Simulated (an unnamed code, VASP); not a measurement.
One calculation of ScZnC4N4, two programs

INCAR

```
SYSTEM = ScZnC4N4
  PREC = Accurate
  ENCUT = 520
  EDIFF = 1E-7
  ISMEAR = 0
  SIGMA = 0.1
  LREAL = .FALSE.
  LASPH = .TRUE.
  NELM = 100
  ALGO = Normal
  ISIF = 2
  LWAVE = .FALSE.
  LCHARG = .FALSE.
  GGA = PE
  NBANDS = 40
```

The input KPOINTS:

```
Automatic mesh
0
G
  4 4 4
  0 0 0
```

POSCAR

```
ScZnC4N4
1.0
    6.0038654500      0.0000000000      0.0000000000
    0.0000000000      6.0038654500      0.0000000000
    0.0000000000      0.0000000000      6.0038654500
Sc Zn C N
1 1 4 4
Direct
    0.0000000000      0.0000000000      0.0000000000
    0.5000000000      0.5000000000      0.5000000000
    0.1944417700      0.1944417700      0.1944417700
    0.1944417700      0.8055582300      0.8055582300
    0.8055582300      0.1944417700      0.8055582300
    0.8055582300      0.8055582300      0.1944417700
    0.3069525900      0.3069525900      0.3069525900
    0.3069525900      0.6930474100      0.6930474100
    0.6930474100      0.3069525900      0.6930474100
    0.6930474100      0.6930474100      0.3069525900
```

Input for the unnamed code:

```yaml
crystal:
  lattice:
    - [6.00386545, 0.0, 0.0]
    - [0.0, 6.00386545, 0.0]
    - [0.0, 0.0, 6.00386545]
  atoms:
    - { symbol: Sc, position: [0.0, 0.0, 0.0] }
    - { symbol: Zn, position: [0.5, 0.5, 0.5] }
    - { symbol: C, position: [0.19444177, 0.19444177, 0.19444177] }
    - { symbol: C, position: [0.19444177, 0.80555823, 0.80555823] }
    - { symbol: C, position: [0.80555823, 0.19444177, 0.80555823] }
    - { symbol: C, position: [0.80555823, 0.80555823, 0.19444177] }
    - { symbol: "N", position: [0.30695259, 0.30695259, 0.30695259] }
    - { symbol: "N", position: [0.30695259, 0.69304741, 0.69304741] }
    - { symbol: "N", position: [0.69304741, 0.30695259, 0.69304741] }
    - { symbol: "N", position: [0.69304741, 0.69304741, 0.30695259] }
basis:
  ecutwfc: 420
kpoints:
  mp_grid: { grid: [4, 4, 4] }
hamiltonian:
  xc: pbe
scf:
  occupations: { method: gaussian, width: 0.1 }
  lower_state_search: "off"
output:
  forces: true
  stress: true
  eigenvalues: true
```

Alike in both runs: task single point; functional PBE; k mesh 4 × 4 × 4; occupations gaussian, width 0.1 eV; no spin polarisation.

|  | VASP | unnamed code |
| --- | --- | --- |
| version | VASP 6.6.1 | unnamed code |
| potentials or method | VASP PAW PBE potentials, release 64 (Sc_sv, Zn, C, N) | scalar-relativistic, plane waves, PAW |
| plane-wave cutoff (eV) | 520 | 420 |
| valence electrons in the cell | 59 | 59 |

```tsv
	VASP	unnamed code	unnamed code less VASP
gap on the k mesh at the Fermi level (eV)	none	none	-
pressure (GPa)	6.7	6.3	-0.47
rms of the force components (eV/Å)	1.025	1.094	+0.0688
```

Atom by atom the forces differ by 0.178 eV/Å (rms over components). A gap of «none» marks a metal or a gap that the smearing closes. The functional is the same, so the differences come from potentials, cutoffs and numerics.

Noted on VASP's run: the standard files for N, O and F lose accuracy on very short bonds.

Run times:

- unnamed code: 7.2 s of wall time on 1 thread of an Intel Xeon Platinum 8375C (Ice Lake), started by `dft run input.yaml --threads 1 --pin off --max-ram 2560MiB --backend cpu --events-out ev --progress --plain --runs-dir out`.

Each run was timed once on a shared host, so it is rough. A time includes anything else that the run computed. The unnamed code was a development build.
